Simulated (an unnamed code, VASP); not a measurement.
**Two plane-wave programs on C**

File INCAR:

```
AGGAC = 1.0
AGGAX = 1.0
ALDAC = 0.0
ALDAX = 1.0
ALGO = Normal
EDIFF = 1E-6
EDIFFG = -0.01
ENCUT = 600
GGA = B5
IBRION = 2
ISIF = 3
ISMEAR = -1
IVDW = 12
LASPH = T
LCHARG = F
LREAL = F
LWAVE = F
NELM = 100
NSW = 80
PREC = Accurate
SIGMA = 0.15
VDW_A1 = 0.4298
VDW_A2 = 4.2359
VDW_S6 = 1.0
VDW_S8 = 2.6996
```

Contents of KPOINTS:

```
k-points
0
Gamma
  11 11 4
```

The input POSCAR:

```
C
1.0
    1.2280500000     -2.1270600000      0.0000000000
    1.2280500000      2.1270600000      0.0000000000
    0.0000000000      0.0000000000      7.1732700000
C
4
Direct
    0.0833800000      0.9166200000      0.7531400000
    0.5833800000      0.4166200000      0.2468600000
    0.9166200000      0.0833800000      0.2468600000
    0.4166200000      0.5833800000      0.7531400000
```

Input for the unnamed code:

```yaml
crystal:
  lattice:
    - [1.22805, -2.12706, 0.0]
    - [1.22805, 2.12706, 0.0]
    - [0.0, 0.0, 7.17327]
  atoms:
    - { symbol: C, position: [0.08338, 0.91662, 0.75314] }
    - { symbol: C, position: [0.58338, 0.41662, 0.24686] }
    - { symbol: C, position: [0.91662, 0.08338, 0.24686] }
    - { symbol: C, position: [0.41662, 0.58338, 0.75314] }
basis:
  ecutwfc: 450.0
kpoints:
  mp_grid:
    grid: [11, 11, 4]
hamiltonian:
  xc: blyp
  dispersion: d3bj
scf:
  occupations:
    method: fermi_dirac
    width: 0.15
relax:
  max_steps: 60
  cell: {}
```

Alike in both runs: task relaxation of cell and atoms; functional BLYP; dispersion D3(BJ); k mesh 11 × 11 × 4; occupations fermi-dirac, width 0.15 eV; no spin polarisation.

```csv
,VASP,unnamed code
version,VASP 6.6.1,unnamed code
potentials or method,"VASP PAW PBE potentials, release 64 (C), cutoff 600 eV","plane waves, PAW"
valence electrons in the cell,16,16
```

```csv
,VASP,unnamed code,unnamed code less VASP
relaxed volume (Å³/atom),8.66,8.70,+0.032
relaxed length of the cell vector where the two differ most in proportion (Å),6.560,6.584,+0.0235
```

VASP's potentials were made for PBE, not for BLYP.
